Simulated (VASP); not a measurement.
SrTiO3: single point with PBEsol

Crystal: SrTiO3.

```xyz
5
Lattice="3.7706 -0.1295 -0.1160 -0.1295 3.9628 0.4771 -0.1160 0.4771 4.1235" Properties=species:S:1:pos:R:3 pbc="T T T"
Sr   -0.6161    0.0129    0.1018
Ti    1.7224    2.3992    2.0989
O     0.0952    2.2407    2.2302
O     2.0137   -0.2197    2.2107
O     2.0726    2.0325    0.0855
```

This cell differs from its parent crystal: atoms moved at random and the cell strained at random.

```json
{
 "Program": "VASP 6.6.1",
 "Task": "single point",
 "Functional": "PBEsol",
 "Potentials or basis": "VASP PAW PBE potentials, release 64 (Sr_sv, Ti_sv, O)",
 "Cutoff": "520 eV",
 "k mesh": "8 × 8 × 8",
 "Occupations": "gaussian, width 0.05 eV",
 "Spin": "no spin polarisation"
}
```

The pressure is 51.6 GPa. The largest force is 17.585 eV/Å and the band gap on the k mesh is 2.48 eV (least direct gap 2.72 eV).

Forces in eV/Å, atoms in the order of the input:
```
Sr    4.792   4.605  -0.639
Ti    2.272 -15.498  -3.292
O    -5.924  -1.700   0.100
O     0.792  17.558   0.549
O    -1.932  -4.967   3.282
```

Stress tensor (GPa, compression positive):
```
44.54 20.02  3.79
20.02 78.29 -3.63
 3.79 -3.63 32.11
```

Levels at points of the mesh, in eV from the valence-band top:
```tsv
k point	band 18	band 19	band 20	band 21	band 22	band 23
(0.00, 0.00, 0.00)	-1.76	-1.52	-0.42	2.72	3.24	4.67
(0.50, 0.00, 0.00)	-2.32	-1.63	-0.57	4.00	4.31	4.83
(0.00, 0.50, 0.00)	-1.77	-1.35	-1.09	2.60	3.61	4.18
(0.50, 0.50, 0.00)	-1.63	-1.12	-0.97	3.16	4.49	4.58
(0.00, 0.00, 0.50)	-2.12	-1.73	-0.48	2.79	3.53	4.12
(0.50, 0.00, 0.50)	-2.12	-0.91	-0.48	3.60	4.31	5.37
(0.00, 0.50, 0.50)	-1.97	-1.12	-0.15	2.69	3.68	4.58
(0.50, 0.50, 0.50)	-1.27	-0.51	0.00	3.37	4.00	4.97
```

Run time: 3.4 min on 1 thread of Intel(R) Xeon(R) 6975P-C (Granite Rapids), on a shared host, peak memory 0.5 GiB.

Caveat: the cell differs from its parent crystal (atoms moved at random and the cell strained at random); atoms lie so close that the PAW spheres overlap strongly, which falsifies energies and pressures; the stress differs along the axes, from 32 to 78 GPa; the PAW data sets were made with another functional, which shifts forces and pressure a little. A k mesh can miss the band edges.
